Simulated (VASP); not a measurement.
# Nb (Fd-3m) in VASP: a series of runs, part 2 of 3

VASP 6.6.1.

### 3 Electric field gradients, PBE (25.06 Å³/atom)

This run uses another cell than the first one, of 25.06 Å³/atom.

Input file INCAR:

```
  ALGO = Normal
  EDIFF = 1E-8
  ENCUT = 520
  GGA = PE
  ISIF = 2
  ISMEAR = -1
  LASPH = T
  LCHARG = F
  LEFG = T
  LREAL = F
  LWAVE = F
  NBANDS = 20
  NELM = 100
  PREC = Accurate
  SIGMA = 0.08
```

Input file KPOINTS:

```
k-points
0
Gamma
  11 11 11
```

Input file POSCAR:

```
Nb
1.0
    0.0000000000      2.9263963559      2.9263963559
    2.9263963559      0.0000000000      2.9263963559
    2.9263963559      2.9263963559      0.0000000000
Nb
2
Direct
    0.0000000000      0.0000000000      0.0000000000
    0.2500000000      0.2500000000      0.2500000000
```

Potentials or basis: VASP PAW PBE potentials, release 64 (Nb_sv).

Command:

```
$ cat potpaw_PBE.64/Nb_sv/POTCAR > POTCAR
$ mpirun -np 1 vasp_std > vasp.out
```

OUTCAR:

```text
EDIFF = 1E-8
   ENCUT = 520
   GGA = PE
   ISIF = 2
   ISMEAR = -1
   LASPH = T
   LREAL = F
   NELM = 100
   PREC = Accurate

 ion  position               nearest neighbor table
   1  0.000  0.000  0.000-   2 2.53   2 2.53   2 2.53   2 2.53
   2  0.250  0.250  0.250-   1 2.53   1 2.53   1 2.53   1 2.53

  LATTYP: Found a face centered cubic cell.
 ALAT       =     5.8527927118

  Lattice vectors:

 A1 = (   0.0000000000,   2.9263963559,   2.9263963559)
 A2 = (   2.9263963559,   0.0000000000,   2.9263963559)
 A3 = (   2.9263963559,   2.9263963559,   0.0000000000)

Analysis of symmetry for initial positions (statically):
=====================================================================
 Subroutine PRICEL returns:
 Original cell was already a primitive cell.

 Routine SETGRP: Setting up the symmetry group for a
 face centered cubic supercell.

 Subroutine GETGRP returns: Found 48 space group operations
 (whereof 24 operations were pure point group operations)
 out of a pool of 48 trial point group operations.

The static configuration has the point symmetry T_d .
 The point group associated with its full space group is O_h .

Analysis of symmetry for dynamics (positions and initial velocities):
=====================================================================
 Subroutine PRICEL returns:
 Original cell was already a primitive cell.

 Routine SETGRP: Setting up the symmetry group for a
 face centered cubic supercell.

 Subroutine GETGRP returns: Found 48 space group operations
 (whereof 24 operations were pure point group operations)
 out of a pool of 48 trial point group operations.

The dynamic configuration has the point symmetry T_d .
[... 147 lines left out ...]
 E-fermi :   7.0117     XC(G=0): -10.4544

 val. band max:        7.0109891588   @ k =  -0.4545   0.4545   0.0909
 cond. band min:       7.0268547940   @ k =  -0.4545   0.1818   0.0000
 fundamental gap:      0.0158656353
 Fermi energy:         7.0117092814

 k-point     1 :       0.0000    0.0000    0.0000
  band No.  band energies     occupation
      1     -47.5080      2.00000
      2     -46.7565      2.00000
      3     -23.9221      2.00000
      4     -23.9221      2.00000
      5     -23.9221      2.00000
      6     -22.7239      2.00000
[... 541 lines left out ...]
     19      12.6181      0.00000
     20      15.9722      0.00000

 [... further k-points ...]
[... 5 lines left out ...]
  --------------------------------------------------------------------------------------
  -------------------------------------------------------------------------------------
  Total        0.6595953      0.6595953      0.6595953      0.0000000      0.0000000      0.0000000
  in kB       21.0842753     21.0842753     21.0842753      0.0000000      0.0000000      0.0000000
  external PRESSURE =      21.0842753 kB  Pullay stress =       0.0000000 kB

 VOLUME and BASIS-vectors are now :
 -----------------------------------------------------------------------------
  energy-cutoff  :      520.00
  volume of cell :       50.12
      direct lattice vectors                 reciprocal lattice vectors
     0.000000000  2.926396356  2.926396356    -0.170858605  0.170858605  0.170858605
     2.926396356  0.000000000  2.926396356     0.170858605 -0.170858605  0.170858605
     2.926396356  2.926396356  0.000000000     0.170858605  0.170858605 -0.170858605

 POSITION                                       TOTAL-FORCE (eV/Angst)
 -----------------------------------------------------------------------------------
      0.00000      0.00000      0.00000         0.000000      0.000000      0.000000
      1.46320      1.46320      1.46320        -0.000000     -0.000000     -0.000000
 -----------------------------------------------------------------------------------
    total drift:                               -0.000000     -0.000000      0.000000

  FREE ENERGIE OF THE ION-ELECTRON SYSTEM (eV)
  ---------------------------------------------------
  free  energy   TOTEN  =       -15.3793267665 eV

  energy  without entropy=      -15.3082046800  energy(sigma->0) =      -15.34376572

 Electric field gradients (V/A^2)
---------------------------------------------------------------------
 ion       V_xx      V_yy      V_zz      V_xy      V_xz      V_yz
---------------------------------------------------------------------
   1       0.000    -0.000     0.000     0.000     0.000     0.000
   2       0.000    -0.000     0.000     0.000     0.000     0.000
---------------------------------------------------------------------

 Electric field gradients after diagonalization (V/A^2)
 (convention: |V_zz| > |V_xx| > |V_yy|)
----------------------------------------------------------------------
 ion       V_xx      V_yy      V_zz     asymmetry (V_yy - V_xx)/ V_zz
----------------------------------------------------------------------
   1      -0.000    -0.000     0.001       0.000
   2      -0.000    -0.000     0.001       0.000
----------------------------------------------------------------------

           NMR quadrupolar parameters

 Cq : quadrupolar parameter    Cq=e*Q*V_zz/h
 eta: asymmetry parameters     (V_yy - V_xx)/ V_zz
 Q  : nuclear electric quadrupole moment in mb (millibarn)
----------------------------------------------------------------------
 ion       Cq(MHz)       eta       Q (mb)
----------------------------------------------------------------------
   1       0.000       0.000       1.000
   2       0.000       0.000       1.000
----------------------------------------------------------------------
```

OSZICAR:

```text
N       E                     dE             d eps       ncg     rms          rms(c)
DAV:   1     0.299110773898E+03    0.29911E+03   -0.14602E+04  2240   0.132E+03
DAV:   2     0.601284511584E+01   -0.29310E+03   -0.28500E+03  2700   0.505E+02
DAV:   3    -0.145230375453E+02   -0.20536E+02   -0.19512E+02  4264   0.101E+02
DAV:   4    -0.154028481887E+02   -0.87981E+00   -0.86019E+00  2996   0.177E+01
DAV:   5    -0.154600847644E+02   -0.57237E-01   -0.57015E-01  3844   0.437E+00    0.800E+00
DAV:   6    -0.153481132644E+02    0.11197E+00   -0.46676E-01  3512   0.626E+00    0.352E+00
DAV:   7    -0.153688846712E+02   -0.20771E-01   -0.11894E-01  3980   0.342E+00    0.120E+00
DAV:   8    -0.153793783236E+02   -0.10494E-01   -0.32255E-02  3756   0.158E+00    0.213E-01
DAV:   9    -0.153792133082E+02    0.16502E-03   -0.24655E-03  3524   0.341E-01    0.168E-01
DAV:  10    -0.153793292493E+02   -0.11594E-03   -0.38168E-04  2768   0.222E-01    0.166E-02
DAV:  11    -0.153793276793E+02    0.15701E-05   -0.16748E-05  3588   0.298E-02    0.459E-03
DAV:  12    -0.153793269977E+02    0.68156E-06   -0.13739E-06  3052   0.143E-02    0.250E-03
DAV:  13    -0.153793267037E+02    0.29398E-06   -0.98284E-08  3304   0.305E-03    0.214E-04
DAV:  14    -0.153793267568E+02   -0.53129E-07   -0.71115E-09  1868   0.915E-04    0.175E-04
DAV:  15    -0.153793267665E+02   -0.96211E-08   -0.19415E-09  1640   0.429E-04
   1 F= -.15379327E+02 E0= -.15343766E+02  d E =-.711221E-01
```

Wall time 22 s (1 thread of Intel Xeon 6975P-C (Granite Rapids), shared host); peak memory 0.19 GiB.

What came out:

| Property | Result |
| --- | --- |
| Free energy | -15.3793 eV |
| Pressure | 2.1 GPa |
| Band gap on the k mesh | zero (bands 13 and 14 overlap by 1.15 eV) |
| Largest electric field gradient by atom | under 0.05 V/Å² on every atom |

Levels at points of the mesh, in eV from the Fermi level:
| k point | band 9 | band 10 | band 11 | band 12 | band 13 | band 14 | band 15 | band 16 | band 17 | band 18 |
| --- | --- | --- | --- | --- | --- | --- | --- | --- | --- | --- |
| (0.00, 0.00, 0.00) | -4.48 | -1.53 | -1.53 | -0.55 | -0.55 | -0.55 | 1.95 | 1.95 | 1.95 | 5.38 |

### 4 Electric field gradients, PBE

This run uses another cell than the first one, of 25.84 Å³/atom.

Input file INCAR:

```
SYSTEM = Nb
  PREC = Accurate
  ENCUT = 520
  EDIFF = 1E-8
  ISMEAR = -1
  SIGMA = 0.08
  LREAL = .FALSE.
  LASPH = .TRUE.
  NELM = 100
  ALGO = Normal
  ISIF = 2
  LWAVE = .FALSE.
  LCHARG = .FALSE.
  GGA = PE
  LEFG = .TRUE.
  NBANDS = 20
```

Input file KPOINTS:

```
regular mesh
0
G
  11 11 11
  0 0 0
```

Input file POSCAR:

```
Nb
1.0
    0.0000000000      2.9562596058      2.9562596058
    2.9562596058      0.0000000000      2.9562596058
    2.9562596058      2.9562596058      0.0000000000
Nb
2
Direct
    0.0000000000      0.0000000000      0.0000000000
    0.2500000000      0.2500000000      0.2500000000
```

Potentials or basis: VASP PAW PBE potentials, release 64 (Nb_sv).

Command:

```
$ cat potpaw_PBE.64/Nb_sv/POTCAR > POTCAR
$ mpirun -np 1 vasp_std > vasp.out
```

OUTCAR:

```text
SYSTEM = Nb
   PREC = Accurate
   ENCUT = 520
   EDIFF = 1E-8
   ISMEAR = -1
   LREAL = .FALSE.
   LASPH = .TRUE.
   NELM = 100
   ISIF = 2
   GGA = PE

 ion  position               nearest neighbor table
   1  0.000  0.000  0.000-   2 2.56   2 2.56   2 2.56   2 2.56
   2  0.250  0.250  0.250-   1 2.56   1 2.56   1 2.56   1 2.56

  LATTYP: Found a face centered cubic cell.
 ALAT       =     5.9125192116

  Lattice vectors:

 A1 = (   0.0000000000,   2.9562596058,   2.9562596058)
 A2 = (   2.9562596058,   0.0000000000,   2.9562596058)
 A3 = (   2.9562596058,   2.9562596058,   0.0000000000)

Analysis of symmetry for initial positions (statically):
=====================================================================
 Subroutine PRICEL returns:
 Original cell was already a primitive cell.

 Routine SETGRP: Setting up the symmetry group for a
 face centered cubic supercell.

 Subroutine GETGRP returns: Found 48 space group operations
 (whereof 24 operations were pure point group operations)
 out of a pool of 48 trial point group operations.

The static configuration has the point symmetry T_d .
 The point group associated with its full space group is O_h .

Analysis of symmetry for dynamics (positions and initial velocities):
=====================================================================
 Subroutine PRICEL returns:
 Original cell was already a primitive cell.

 Routine SETGRP: Setting up the symmetry group for a
 face centered cubic supercell.

 Subroutine GETGRP returns: Found 48 space group operations
 (whereof 24 operations were pure point group operations)
 out of a pool of 48 trial point group operations.

The dynamic configuration has the point symmetry T_d .
 The point group associated with its full space group is O_h .

 Subroutine INISYM returns: Found 48 space group operations
 (whereof 24 operations are pure point group operations),
 and found     1 'primitive' translations

----------------------------------------------------------------------------------------

                                     Primitive cell

  volume of cell :      51.6723

  direct lattice vectors                    reciprocal lattice vectors
     0.000000000  2.956259606  2.956259606    -0.169132643  0.169132643  0.169132643
     2.956259606  0.000000000  2.956259606     0.169132643 -0.169132643  0.169132643
     2.956259606  2.956259606  0.000000000     0.169132643  0.169132643 -0.169132643

  length of vectors
     4.180782428  4.180782428  4.180782428     0.292946331  0.292946331  0.292946331

  position of ions in fractional coordinates (direct lattice)
     0.000000000  0.000000000  0.000000000
     0.250000000  0.250000000  0.250000000

  ion indices of the primitive-cell ions
   primitive index   ion index
                 1           1
                 2           2

----------------------------------------------------------------------------------------

[... 68 lines left out ...]
   NELM   =    100;   NELMIN=  2; NELMDL= -5     # of ELM steps
   EDIFF  = 0.1E-07   stopping-criterion for ELM
   LREAL  =      F    real-space projection
   EDIFFG = 0.1E-06   stopping-criterion for IOM
   NSW    =      0    number of steps for IOM
   IBRION =     -1    ionic relax: 0-MD 1-quasi-New 2-CG
   NFREE  =      0    steps in history (QN), initial steepest desc. (CG)
   ISIF   =      2    stress and relaxation
   ISYM   =      2    0-nonsym 1-usesym 2-fastsym
   POTIM  = 0.5000    time-step for ionic-motion
   TEBEG  =    0.0;   TEEND  =   0.0 temperature during run
   PSTRESS=    0.0 pullay stress
   NELECT =      26.0000    total number of electrons
   NUPDOWN=      -1.0000    fix difference up-down
   EMIN   =  10.00;   EMAX   =-10.00  energy-range for DOS
   EFERMI =   0.00;   METHOD = LEGACY
   ISMEAR =    -1;   SIGMA  =   0.08  broadening in eV -4-tet -1-fermi 0-gaus
   EFERMI_NEDOS =   21; number of points for ismear=-14 and -15
   IALGO  =     38    algorithm
   IMIX   =      4    mixing-type and parameters
     AMIX     =   0.40;   BMIX     =  1.00
     AMIX_MAG =   1.60;   BMIX_MAG =  1.00
  volume/ion in A,a.u.               =      25.84       174.35
  Fermi-wavevector in a.u.,A,eV,Ry     =   1.302107  2.460626 23.068446  1.695483
  Thomas-Fermi vector in A             =   2.433197
   LORBIT       =      0    0 simple, 1 ext, 2 COOP (PROOUT), +10 PAW based schemes
   GGA     = PE    functional components
   LHFCALC =     F    Hartree Fock is set to
   AEXX    =    0.0000 exact exchange contribution
   IVDW    =     0    specifies the selected vdW correction
   LEPSILON=     F    determine dielectric tensor
   LRPA    =     F    only Hartree local field effects (RPA)
 non-spin polarized calculation
  energy-cutoff  :      520.00
  volume of cell :       51.67
 maximum number of plane-waves:      1411
   NGX = 15   NGY = 15   NGZ = 15

 number of electron      26.0000002 magnetization

 Free energy of the ion-electron system (eV)
  ---------------------------------------------------
  ext. energy  EPLUGINS =         0.00000000
  ---------------------------------------------------
  free energy    TOTEN  =       -15.39008411 eV

  energy without entropy =      -15.31505953  energy(sigma->0) =      -15.35257182

 E-fermi :   6.6878     XC(G=0): -10.3145

 val. band max:        6.6852812140   @ k =  -0.4545   0.1818   0.0909
 cond. band min:       6.6948395483   @ k =  -0.4545   0.1818   0.0000
 fundamental gap:      0.0095583343
 Fermi energy:         6.6878404219

 k-point     1 :       0.0000    0.0000    0.0000
  band No.  band energies     occupation
      1     -47.8147      2.00000
      2     -47.1364      2.00000
      3     -24.2080      2.00000
      4     -24.2080      2.00000
      5     -24.2080      2.00000
      6     -23.0956      2.00000
[... 541 lines left out ...]
     19      12.1167      0.00000
     20      15.3670      0.00000

 [... further k-points ...]
[... 5 lines left out ...]
  --------------------------------------------------------------------------------------
  -------------------------------------------------------------------------------------
  Total       -0.0100841     -0.0100841     -0.0100841     -0.0000000      0.0000000     -0.0000000
  in kB       -0.3126740     -0.3126740     -0.3126740     -0.0000000      0.0000000     -0.0000000
  external PRESSURE =      -0.3126740 kB  Pullay stress =       0.0000000 kB

 VOLUME and BASIS-vectors are now :
 -----------------------------------------------------------------------------
  energy-cutoff  :      520.00
  volume of cell :       51.67
      direct lattice vectors                 reciprocal lattice vectors
     0.000000000  2.956259606  2.956259606    -0.169132643  0.169132643  0.169132643
     2.956259606  0.000000000  2.956259606     0.169132643 -0.169132643  0.169132643
     2.956259606  2.956259606  0.000000000     0.169132643  0.169132643 -0.169132643

 POSITION                                       TOTAL-FORCE (eV/Angst)
 -----------------------------------------------------------------------------------
      0.00000      0.00000      0.00000         0.000000      0.000000      0.000000
      1.47813      1.47813      1.47813        -0.000000     -0.000000     -0.000000
 -----------------------------------------------------------------------------------
    total drift:                               -0.000000      0.000000      0.000000

  FREE ENERGIE OF THE ION-ELECTRON SYSTEM (eV)
  ---------------------------------------------------
  free  energy   TOTEN  =       -15.3900841139 eV

  energy  without entropy=      -15.3150595291  energy(sigma->0) =      -15.35257182

 Electric field gradients (V/A^2)
---------------------------------------------------------------------
 ion       V_xx      V_yy      V_zz      V_xy      V_xz      V_yz
---------------------------------------------------------------------
   1      -0.000    -0.000    -0.000     0.000     0.000     0.000
   2      -0.000    -0.000    -0.000     0.000     0.000     0.000
---------------------------------------------------------------------

 Electric field gradients after diagonalization (V/A^2)
 (convention: |V_zz| > |V_xx| > |V_yy|)
----------------------------------------------------------------------
 ion       V_xx      V_yy      V_zz     asymmetry (V_yy - V_xx)/ V_zz
----------------------------------------------------------------------
   1      -0.000    -0.000     0.001       0.000
   2      -0.000    -0.000     0.001       0.000
----------------------------------------------------------------------

           NMR quadrupolar parameters

 Cq : quadrupolar parameter    Cq=e*Q*V_zz/h
 eta: asymmetry parameters     (V_yy - V_xx)/ V_zz
 Q  : nuclear electric quadrupole moment in mb (millibarn)
----------------------------------------------------------------------
 ion       Cq(MHz)       eta       Q (mb)
----------------------------------------------------------------------
   1       0.000       0.000       1.000
   2       0.000       0.000       1.000
----------------------------------------------------------------------
```

OSZICAR:

```text
N       E                     dE             d eps       ncg     rms          rms(c)
DAV:   1     0.294664278704E+03    0.29466E+03   -0.14521E+04  2240   0.130E+03
DAV:   2     0.494949969943E+01   -0.28971E+03   -0.28208E+03  2712   0.505E+02
DAV:   3    -0.147009002543E+02   -0.19650E+02   -0.18697E+02  4316   0.982E+01
DAV:   4    -0.154393595217E+02   -0.73846E+00   -0.72917E+00  2956   0.167E+01
DAV:   5    -0.154864148090E+02   -0.47055E-01   -0.46947E-01  3948   0.410E+00    0.767E+00
DAV:   6    -0.153592189881E+02    0.12720E+00   -0.51714E-01  3476   0.647E+00    0.333E+00
DAV:   7    -0.153793222758E+02   -0.20103E-01   -0.12097E-01  3944   0.339E+00    0.121E+00
DAV:   8    -0.153901514903E+02   -0.10829E-01   -0.33086E-02  3752   0.161E+00    0.205E-01
DAV:   9    -0.153899802180E+02    0.17127E-03   -0.26776E-03  3532   0.351E-01    0.172E-01
DAV:  10    -0.153900864315E+02   -0.10621E-03   -0.37028E-04  2780   0.218E-01    0.156E-02
DAV:  11    -0.153900849606E+02    0.14709E-05   -0.18093E-05  3584   0.304E-02    0.430E-03
DAV:  12    -0.153900843971E+02    0.56347E-06   -0.14859E-06  3076   0.149E-02    0.284E-03
DAV:  13    -0.153900840585E+02    0.33866E-06   -0.86168E-08  3160   0.297E-03    0.363E-04
DAV:  14    -0.153900840890E+02   -0.30487E-07   -0.82274E-09  1992   0.942E-04    0.150E-04
DAV:  15    -0.153900841000E+02   -0.11031E-07   -0.22236E-09  1664   0.477E-04    0.100E-04
DAV:  16    -0.153900841109E+02   -0.10945E-07   -0.12917E-09  1596   0.388E-04    0.681E-05
DAV:  17    -0.153900841139E+02   -0.29468E-08   -0.76133E-10  1580   0.226E-04
   1 F= -.15390084E+02 E0= -.15352572E+02  d E =-.750246E-01
```

stdout:

```text
POSCAR found type information on POSCAR Nb
 POSCAR found :  1 types and       2 ions
 scaLAPACK will be used
 LDA part: xc-table for (Slater+PW92), standard interpolation
 POSCAR, INCAR and KPOINTS ok, starting setup
 FFT: planning ... GRIDC
 FFT: planning ... GRID_SOFT
 FFT: planning ... GRID
 WAVECAR not read
 entering main loop
ion   1

ion   2
```

It took 26 s on 1 thread of Intel Xeon 6975P-C (Granite Rapids), shared host; peak memory 0.2 GiB.

Results:

| Property | Result |
| --- | --- |
| Free energy | -15.3901 eV |
| Pressure | 0.0 GPa |
| Band gap on the k mesh | zero (bands 13 and 14 overlap by 1.02 eV) |
| Largest electric field gradient by atom | under 0.05 V/Å² on every atom |

(Part 2 of 3 ends here.)

The gap in the log of VASP goes by the Fermi energy; the results here count the filled bands.